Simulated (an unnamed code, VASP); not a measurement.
# TeWSe in VASP and in the unnamed code

The input POSCAR:

```
TeWSe
1.0
    3.2924392197      0.0000000000      0.0000000000
   -1.6462196099      2.8513360047      0.0000000000
    0.0000000000      0.0000000000     25.0400000000
Se W Te
1 1 1
Direct
    0.0000000000      0.0000000000      0.5540514256
    0.3333333333      0.6666666667      0.6196658109
    0.0000000000      0.0000000000      0.6956005891
```

Contents of INCAR.step1:

```
  PREC = Accurate
  ENCUT = 400
  EDIFF = 1E-5
  ISMEAR = 0
  SIGMA = 0.04
  LREAL = False
  LASPH = True
  NELM = 120
  ALGO = Normal
  ISIF = 2
  LWAVE = True
  LCHARG = False
  LDIPOL = True
  IDIPOL = 3
  DIPOL = 0.5 0.5 0.623
  GGA = PE
  NBANDS = 20
  GGA_COMPAT = False
  NELMDL = -8
```

Contents of INCAR.step2:

```
  PREC = Accurate
  ENCUT = 400
  EDIFF = 1E-6
  ISMEAR = 0
  SIGMA = 0.04
  LREAL = False
  LASPH = True
  NELM = 120
  ALGO = Normal
  ISIF = 2
  LWAVE = False
  LCHARG = False
  LDIPOL = True
  IDIPOL = 3
  DIPOL = 0.5 0.5 0.623
  GGA = PE
  LHFCALC = True
  HFSCREEN = 0.2079
  PRECFOCK = Normal
  ISTART = 1
  NBANDS = 20
  GGA_COMPAT = False
```

Contents of KPOINTS:

```
Automatic mesh
0
Gamma
  6 6 1
```

Input for the unnamed code:

```yaml
crystal:
  lattice:
    - [3.2924392197, 0.0, 0.0]
    - [-1.6462196099, 2.8513360047, 0.0]
    - [0.0, 0.0, 25.04]
  atoms:
    - { symbol: Se, position: [0.0, 0.0, 0.5540514256] }
    - { symbol: W, position: [0.3333333333, 0.6666666667, 0.6196658109] }
    - { symbol: Te, position: [0.0, 0.0, 0.6956005891] }
basis:
  ecutwfc: 420
kpoints:
  mp_grid: { grid: [6, 6, 1] }
hamiltonian:
  xc: hse06
  pseudopotentials: { kind: paw, paw: { folder: soft_1 } }
scf:
  occupations: { method: gaussian, width: 0.04 }
  n_extra_bands: 7
  max_iter: 160
output:
  eigenvalues: true
  write_density: true
  write_potential: true
  elf: true
  volumetric_format: npy
efield:
  axis: 3
  dipole_correction: true
```

Alike in both runs: task single point; functional HSE06; k mesh 6 × 6 × 1; occupations gaussian, width 0.04 eV; no spin polarisation.

```csv
,VASP,unnamed code
version,VASP 6.6.1,unnamed code
potentials or method,"VASP PAW PBE potentials, release 64 (Se, W_sv, Te), cutoff 400 eV","scalar-relativistic, plane waves, PAW"
valence electrons in the cell,26,46
```

VASP gave:

* gap on the k mesh at the Fermi level (eV): 1.92
* least direct gap on the mesh (eV): 2.38

Question: What did the unnamed code give for the same quantities?

Answer: gap on the k mesh at the Fermi level (eV): 1.94; least direct gap on the mesh (eV): 2.39.

The functional is the same, so the differences come from potentials, cutoffs and numerics. VASP's potentials hold 26 valence electrons a cell and the unnamed code's 46, so a difference there can come from the potentials and not from the codes. The unnamed code's warnings: vacuum below fermi, xc potential rough in thin density.

Spin-orbit coupling is off throughout.

Time and hardware:

- unnamed code: 44 s of wall time on 2 threads of an Intel Xeon 6975P-C (Granite Rapids), started by `dft run input.yaml --threads 2 --pin off --max-ram 5120MiB --backend cpu --events-out ev --progress --plain --runs-dir out`.

Each run was timed once on a host shared with other jobs, which can slow it. A time includes anything else that the run computed. The unnamed code was a development build. These times show the scale of the cost.
